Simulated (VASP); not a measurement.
# BaH4 (R-3m) in VASP: settings compared, part 2 of 2

VASP 6.6.1. Earlier steps stand in the parts before.

## (3) Single point, PBE

INCAR

```
ALGO     = Normal         # electronic algorithm
EDIFF    = 1E-6           # SCF threshold, eV
ENCUT    = 500            # plane-wave cutoff, eV
GGA      = PE             # functional
GGA_COMPAT= F            
ISIF     = 2              # what is computed and relaxed
ISMEAR   = 0              # smearing method
LASPH    = T              # aspherical terms in the spheres
LCHARG   = F              # write CHGCAR
LREAL    = F              # projectors in reciprocal space
LWAVE    = F              # write WAVECAR
NBANDS   = 15             # bands
NELM     = 120            # most SCF steps
PREC     = Accurate       # precision mode
SIGMA    = 0.02           # smearing width, eV
```

KPOINTS

```
k-points
0
Gamma
  6 6 6
```

POSCAR

```
BaH4
1.0
    2.2908301642      1.3226114120      3.5359765611
   -2.2908301642      1.3226114120      3.5359765611
    0.0000000000     -2.6452228239      3.5359765611
Ba H
1 4
Direct
    0.0000000000      0.0000000000      0.0000000000
    0.5363179889      0.5363179889      0.5363179889
    0.4636820111      0.4636820111      0.4636820111
    0.2591595208      0.2591595208      0.2591595208
    0.7408404792      0.7408404792      0.7408404792
```

Potentials or basis: VASP PAW PBE potentials, release 64 (Ba_sv, H).

Started as:

```
$ cat potpaw_PBE.64/Ba_sv/POTCAR potpaw_PBE.64/H/POTCAR > POTCAR
$ mpirun -np 1 vasp_std > vasp.out
```

OUTCAR:

```text
EDIFF = 1E-6
   ENCUT = 500
   GGA = PE
   ISIF = 2
   ISMEAR = 0
   LASPH = T
   LREAL = F
   NELM = 120
   PREC = Accurate

 ion  position               nearest neighbor table
   1  0.000  0.000  0.000-   4 2.75   5 2.75   5 2.76   4 2.76   5 2.76   5 2.76   4 2.76   4 2.76

   2  0.536  0.536  0.536-   3 0.77
   3  0.464  0.464  0.464-   2 0.77
   4  0.259  0.259  0.259-   1 2.75   1 2.76   1 2.76   1 2.76
   5  0.741  0.741  0.741-   1 2.75   1 2.76   1 2.76   1 2.76

  LATTYP: Found a trigonal (rhomboedric) cell.
 ALAT       =     4.4159182543
 COS(alpha) =     0.4617627746

  Lattice vectors:

 A1 = (   2.2908301642,   1.3226114120,   3.5359765611)
 A2 = (  -2.2908301642,   1.3226114120,   3.5359765611)
 A3 = (   0.0000000000,  -2.6452228239,   3.5359765611)

Analysis of symmetry for initial positions (statically):
=====================================================================
 Subroutine PRICEL returns:
 Original cell was already a primitive cell.

 Routine SETGRP: Setting up the symmetry group for a
 trigonal (rhombohedral) supercell.

 Subroutine GETGRP returns: Found 12 space group operations
 (whereof 12 operations were pure point group operations)
 out of a pool of 12 trial point group operations.

The static configuration has the point symmetry D_3d.

Analysis of symmetry for dynamics (positions and initial velocities):
=====================================================================
 Subroutine PRICEL returns:
 Original cell was already a primitive cell.

 Routine SETGRP: Setting up the symmetry group for a
 trigonal (rhombohedral) supercell.

 Subroutine GETGRP returns: Found 12 space group operations
 (whereof 12 operations were pure point group operations)
 out of a pool of 12 trial point group operations.

The dynamic configuration has the point symmetry D_3d.

 Subroutine INISYM returns: Found 12 space group operations
[... 129 lines left out ...]
   LHFCALC =     F    Hartree Fock is set to
   AEXX    =    0.0000 exact exchange contribution
   IVDW    =     0    specifies the selected vdW correction
   LEPSILON=     F    determine dielectric tensor
   LRPA    =     F    only Hartree local field effects (RPA)
 non-spin polarized calculation
 Gauss-broadening in eV      SIGMA  =   0.02
  energy-cutoff  :      500.00
  volume of cell :       64.28
 maximum number of plane-waves:      1648
   NGX = 17   NGY = 17   NGZ = 17

 number of electron      14.0000001 magnetization

 Free energy of the ion-electron system (eV)
  ---------------------------------------------------
  ext. energy  EPLUGINS =         0.00000000
  ---------------------------------------------------
  free energy    TOTEN  =       -16.78516609 eV

  energy without entropy =      -16.78516609  energy(sigma->0) =      -16.78516609

 E-fermi :   0.6875     XC(G=0):  -8.4286

 val. band max:        0.5323811643   @ k =   0.0000   0.0000   0.0000
 cond. band min:       3.0235724196   @ k =   0.5000   0.0000   0.0000
 fundamental gap:      2.4911912553
 Fermi energy:         0.6875270104

 k-point     1 :       0.0000    0.0000    0.0000
  band No.  band energies     occupation
      1     -26.2768      2.00000
      2     -11.2752      2.00000
      3     -11.2752      2.00000
      4     -11.2505      2.00000
      5      -7.1269      2.00000
      6      -1.0962      2.00000
      7       0.5324      2.00000
      8       3.6843      0.00000
      9       3.6843      0.00000
     10       4.1151      0.00000
     11       5.6564      0.00000
     12       5.6564      0.00000
     13       6.1675      0.00000
     14       8.6371      0.00000
[... 401 lines left out ...]
      2     -11.7317      2.00000
      3     -11.5404      2.00000
      4     -11.4733      2.00000
      5      -6.5688      2.00000
      6      -1.2596      2.00000
      7      -0.7372      2.00000
      8       3.7837      0.00000
      9       5.5418      0.00000
     10       6.3067      0.00000
     11       7.1020      0.00000
     12       7.2851      0.00000
     13       7.8775      0.00000
     14       9.0054      0.00000
     15       9.3264      0.00000

 [... further k-points ...]
[... 5 lines left out ...]
  --------------------------------------------------------------------------------------
  -------------------------------------------------------------------------------------
  Total        0.1439775      0.1439775      0.1131118     -0.0000000      0.0000000      0.0000000
  in kB        3.5885524      3.5885524      2.8192442     -0.0000000      0.0000000      0.0000000
  external PRESSURE =       3.3321163 kB  Pullay stress =       0.0000000 kB

 VOLUME and BASIS-vectors are now :
 -----------------------------------------------------------------------------
  energy-cutoff  :      500.00
  volume of cell :       64.28
      direct lattice vectors                 reciprocal lattice vectors
     2.290830164  1.322611412  3.535976561     0.218261488  0.126013329  0.094269101
    -2.290830164  1.322611412  3.535976561    -0.218261488  0.126013329  0.094269101
     0.000000000 -2.645222824  3.535976561     0.000000000 -0.252026658  0.094269102

 POSITION                                       TOTAL-FORCE (eV/Angst)
 -----------------------------------------------------------------------------------
      0.00000      0.00000      0.00000         0.000000      0.000000      0.000000
      0.00000      0.00000      5.68922         0.000000     -0.000000     -0.017918
      0.00000      0.00000      4.91871         0.000000      0.000000      0.017918
      0.00000      0.00000      2.74915         0.000000      0.000000      0.000795
      0.00000      0.00000      7.85878         0.000000     -0.000000     -0.000795
 -----------------------------------------------------------------------------------
    total drift:                                0.000000      0.000000     -0.000000

  FREE ENERGIE OF THE ION-ELECTRON SYSTEM (eV)
  ---------------------------------------------------
  free  energy   TOTEN  =       -16.7851660939 eV

  energy  without entropy=      -16.7851660939  energy(sigma->0) =      -16.78516609
```

OSZICAR:

```text
N       E                     dE             d eps       ncg     rms          rms(c)
DAV:   1     0.533766517701E+02    0.53377E+02   -0.58457E+03   960   0.783E+02
DAV:   2    -0.142499707454E+02   -0.67627E+02   -0.62958E+02  1319   0.145E+02
DAV:   3    -0.176441032869E+02   -0.33941E+01   -0.33723E+01  1229   0.325E+01
DAV:   4    -0.177050966341E+02   -0.60993E-01   -0.60983E-01  1161   0.428E+00
DAV:   5    -0.177069037189E+02   -0.18071E-02   -0.18071E-02  1252   0.591E-01    0.650E+00
DAV:   6    -0.169694927912E+02    0.73741E+00   -0.33919E-01  1177   0.334E+00    0.358E+00
DAV:   7    -0.167732195657E+02    0.19627E+00   -0.53866E-01  1205   0.412E+00    0.812E-01
DAV:   8    -0.167848699704E+02   -0.11650E-01   -0.56928E-02   995   0.139E+00    0.313E-01
DAV:   9    -0.167850217337E+02   -0.15176E-03   -0.29551E-03  1163   0.376E-01    0.176E-01
DAV:  10    -0.167851769365E+02   -0.15520E-03   -0.12124E-03  1044   0.237E-01    0.551E-02
DAV:  11    -0.167851670245E+02    0.99120E-05   -0.83877E-05  1226   0.519E-02    0.136E-02
DAV:  12    -0.167851678739E+02   -0.84939E-06   -0.11959E-05  1135   0.240E-02    0.104E-02
DAV:  13    -0.167851659936E+02    0.18803E-05   -0.44435E-06  1114   0.140E-02    0.121E-03
DAV:  14    -0.167851660939E+02   -0.10027E-06   -0.63386E-07   635   0.445E-03
   1 F= -.16785166E+02 E0= -.16785166E+02  d E =-.383776E-30
```

stdout:

```text
POSCAR found type information on POSCAR BaH
 POSCAR found :  2 types and       5 ions
 scaLAPACK will be used
 LDA part: xc-table for (Slater+PW92), standard interpolation
 POSCAR, INCAR and KPOINTS ok, starting setup
 FFT: planning ... GRIDC
 FFT: planning ... GRID_SOFT
 FFT: planning ... GRID
 WAVECAR not read
 entering main loop
```

Wall time 22 s (1 thread of Intel Xeon (Emerald Rapids), shared host); peak memory 0.19 GiB.

Results:

```yaml
Free_energy: -16.7852 eV
Pressure: 0.3 GPa
Largest_force: 0.018 eV/Å
Band_gap_on_the_k_mesh: 2.49 eV (least direct gap 2.90 eV)
```

Forces in eV/Å, atoms in the order of the input:
```
Ba   0.000  0.000  0.000
H    0.000  0.000 -0.018
H    0.000  0.000  0.018
H    0.000  0.000  0.001
H    0.000  0.000 -0.001
```

Stress tensor (GPa, compression positive):
```
0.36 0.00 0.00
0.00 0.36 0.00
0.00 0.00 0.28
```

Caveat: spin-orbit coupling is left out, which moves the levels of the heavy elements.

## (4) Relaxation of cell and atoms, PBE

INCAR

```
SYSTEM = BaH4
PREC = Accurate
ENCUT = 500
EDIFF = 1E-7
ISMEAR = 0
SIGMA = 0.01
LREAL = .FALSE.
LASPH = .TRUE.
NELM = 120
ALGO = Normal
ISIF = 3
LWAVE = .FALSE.
LCHARG = .FALSE.
GGA = PE
IBRION = 2
NSW = 80
EDIFFG = -0.001
GGA_COMPAT = .FALSE.
NELMIN = 4
```

KPOINTS

```
Automatic mesh
0
G
  6 6 6
  0 0 0
```

POSCAR is that of step 3.

Started as:

```
$ cat potpaw_PBE.64/Ba_sv/POTCAR potpaw_PBE.64/H/POTCAR > POTCAR
$ mpirun -np 1 vasp_std > vasp.out
```

Run time: 2.6 min. Hardware: 1 thread of Intel Xeon (Emerald Rapids), shared host; peak memory 0.21 GiB.

Results (log left out):

```yaml
Free_energy: -16.7860 eV
Relaxed_volume: 13.00 Å³/atom
Relaxed_cell: a = 4.433 Å, b = 4.433 Å, c = 4.433 Å, α = 62.49°, β = 62.49°, γ = 62.49°
Space_group_after_relaxing_to_0.1_Å: R-3m (No. 166)
Energy_gained_by_relaxing: 0.2 meV/atom
Ionic_steps: 14
Pressure_after_relaxing: 0.0 GPa
Band_gap_on_the_k_mesh: 2.50 eV (least direct gap 2.92 eV)
```

The path:
| step | energy change (eV) | largest force (eV/Å) | pressure (GPa) | volume (Å³) |
| --- | --- | --- | --- | --- |
| 1 | 0.0000 | 0.0177 | 0.34 | 64.28 |
| 2 | -0.0005 | 0.0041 | 0.21 | 64.53 |
| 3 | -0.0007 | 0.0225 | 0.13 | 64.74 |
| 4 | -0.0007 | 0.0601 | -0.02 | 65.16 |
| 5 | -0.0008 | 0.0421 | 0.06 | 64.96 |
| 6 | -0.0005 | 0.1185 | -0.13 | 65.14 |
| 7 | -0.0008 | 0.0026 | 0.00 | 65.01 |
| 8 | -0.0008 | 0.0025 | 0.00 | 65.01 |
| 9 | -0.0008 | 0.0022 | 0.00 | 65.04 |
| 10 | -0.0008 | 0.0021 | -0.01 | 65.04 |
| 11 | -0.0008 | 0.0046 | -0.01 | 65.04 |
| 12 | -0.0008 | 0.0043 | -0.01 | 65.04 |
| 13 | -0.0008 | 0.0030 | -0.01 | 65.03 |
| 14 | -0.0008 | 0.0007 | 0.00 | 65.02 |

Final structure:
```
Ba H
1.0
     2.29943    1.32758    3.55005
    -2.29943    1.32758    3.55005
     0.00000   -2.65515    3.55005
Ba H
1 4
Direct
  0.00000 0.00000 0.00000
  0.53613 0.53613 0.53613
  0.46387 0.46387 0.46387
  0.25902 0.25902 0.25902
  0.74098 0.74098 0.74098
```

Levels at points of the mesh, in eV from the valence-band top:
```csv
k point,band 3,band 4,band 5,band 6,band 7,band 8,band 9,band 10,band 11
"(0.00, 0.00, 0.00)",-11.84,-11.82,-7.64,-1.65,0.00,3.15,3.15,3.57,5.09
"(0.50, 0.00, 0.00)",-11.89,-11.88,-6.79,-2.53,-0.42,2.50,2.89,5.93,5.97
"(0.50, 0.50, 0.00)",-12.02,-11.98,-7.22,-1.96,-1.10,4.26,5.08,5.91,6.20
"(0.50, 0.50, 0.50)",-11.92,-11.92,-6.77,-2.93,-0.44,2.76,2.76,5.98,6.35
```

Caveat: spin-orbit coupling is left out, which moves the levels of the heavy elements. A k mesh can miss the band edges.

## (5) Single point, PBEsol

INCAR

```
SYSTEM = BaH4
PREC = Accurate
ENCUT = 500
EDIFF = 1E-6
ISMEAR = 0
SIGMA = 0.02
LREAL = .False.
LASPH = .True.
NELM = 120
ALGO = Normal
ISIF = 2
LWAVE = .False.
LCHARG = .False.
GGA = PS
NBANDS = 15
GGA_COMPAT = .False.
```

KPOINTS

```
Automatic mesh
0
Gamma
  6 6 6
  0 0 0
```

POSCAR is that of step 4.

Started as:

```
$ cat potpaw_PBE.64/Ba_sv/POTCAR potpaw_PBE.64/H/POTCAR > POTCAR
$ mpirun -np 1 vasp_std > vasp.out
```

Wall time 21 s (1 thread of Intel Xeon (Emerald Rapids), shared host); peak memory 0.19 GiB.

It converged, with:

```yaml
Free_energy: -16.7487 eV
Pressure: -1.2 GPa
Largest_force: 0.464 eV/Å
Band_gap_on_the_k_mesh: 2.29 eV (least direct gap 2.72 eV)
```

Forces in eV/Å, atoms in the order of the input:
```
Ba   0.000  0.000  0.000
H    0.000  0.000  0.464
H    0.000  0.000 -0.464
H    0.000  0.000  0.012
H    0.000  0.000 -0.012
```

Stress tensor (GPa, compression positive):
```
-1.54  0.00  0.00
 0.00 -1.54  0.00
 0.00  0.00 -0.63
```

Levels at points of the mesh, in eV from the valence-band top:
```csv
k point,band 5,band 6,band 7,band 8,band 9,band 10
"(0.00, 0.00, 0.00)",-7.66,-1.64,0.00,2.95,2.95,3.39
"(0.50, 0.00, 0.00)",-6.72,-2.67,-0.42,2.29,2.67,5.83
"(0.50, 0.50, 0.00)",-7.20,-2.06,-1.13,4.16,4.91,5.67
"(0.50, 0.50, 0.50)",-6.71,-3.07,-0.45,2.52,2.52,5.90
```

Caveat: the PAW data sets were made with another functional, which shifts forces and pressure a little; spin-orbit coupling is left out, which moves the levels of the heavy elements.

## (6) Overview

```csv
task,level,cell,smearing,gap on the mesh (eV),pressure (GPa),largest force (eV/Å)
single point,PBE,"a = 4.415 Å, angles 62.5°, 5 atoms",gaussian 0.01 eV,2.49,0.3,0.02
single point,PBE,"a = 4.416 Å, angles 62.5°, 5 atoms",gaussian 0.02 eV,2.49,0.3,0.02
relaxation of cell and atoms,PBE,"relaxed from a = 4.416 Å, angles 62.5°, 5 atoms",gaussian 0.01 eV,2.50,0.0,-
single point,PBEsol,"a = 4.416 Å, angles 62.5°, 5 atoms",gaussian 0.02 eV,2.29,-1.2,0.46
```

Alike in all rows: potentials or basis VASP PAW PBE potentials, release 64 (Ba_sv, H); no spin polarisation; k mesh 6 × 6 × 6; cutoff (eV) 500.

On the cell as given the gap runs from 2.29 eV (PBEsol) to 2.49 eV (PBE). The pressure there spans -1.2 GPa (PBEsol) to 0.3 GPa (PBE); a positive pressure means that this level wants a larger cell, a negative one a smaller.

Caveats: spin-orbit coupling is left out, which moves the levels of the heavy elements; the PAW data sets were made with another functional, which shifts forces and pressure a little (at least some runs).

Absolute energies hang on the potentials; compare differences alone.
